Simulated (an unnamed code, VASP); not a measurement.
**SnS2: VASP beside the unnamed code**

```
Sn S
1.0
     3.66075    0.00000    0.00000
    -1.83038    3.17031    0.00000
     0.00000    0.00000    5.96178
Sn S
1 2
Direct
  0.00000 0.00000 0.00000
  0.33333 0.66667 0.24559
  0.66667 0.33333 0.75441
```

Alike in both runs: task single point; functional HSE06; k mesh 6 × 6 × 4; no spin polarisation.

|  | VASP | unnamed code |
| --- | --- | --- |
| version | VASP 6.6.1 | unnamed code |
| potentials or method | VASP PAW PBE potentials, release 64 (Sn_d, S) | plane waves, PAW |
| plane-wave cutoff (eV) | 400 | 420 |
| occupations | gaussian, width 0.01 eV | fixed |
| valence electrons in the cell | 26 | 26 |

```tsv
	VASP	unnamed code	unnamed code less VASP
gap on the k mesh at the Fermi level (eV)	2.40	2.39	-0.009
pressure (GPa)	-0.3	-0.1	+0.19
rms of the force components (eV/Å)	0.128	0.123	-0.0051
```

Atom by atom the forces differ by 0.005 eV/Å (rms over components). The unnamed code's warnings: stress exchange threshold loose, stress scf threshold loose.

Time and hardware:

|  | VASP | unnamed code |
| --- | --- | --- |
| wall time | not given | 56 s |
| run on | 4 cores (one MPI rank each) | 4 threads |
| processor | Intel Xeon 6975P-C (Granite Rapids) | Arm Neoverse V1 |
| launch command | `mpirun -np 4 vasp_std > vasp.out` | `dft run input.yaml --threads 4 --pin off --max-ram 7372MiB --backend cpu --events-out ev --progress --plain --runs-dir out` |

Each time is that of a single run on a shared host, so it is rough. A time includes anything else that the run computed. The unnamed code was a development build.
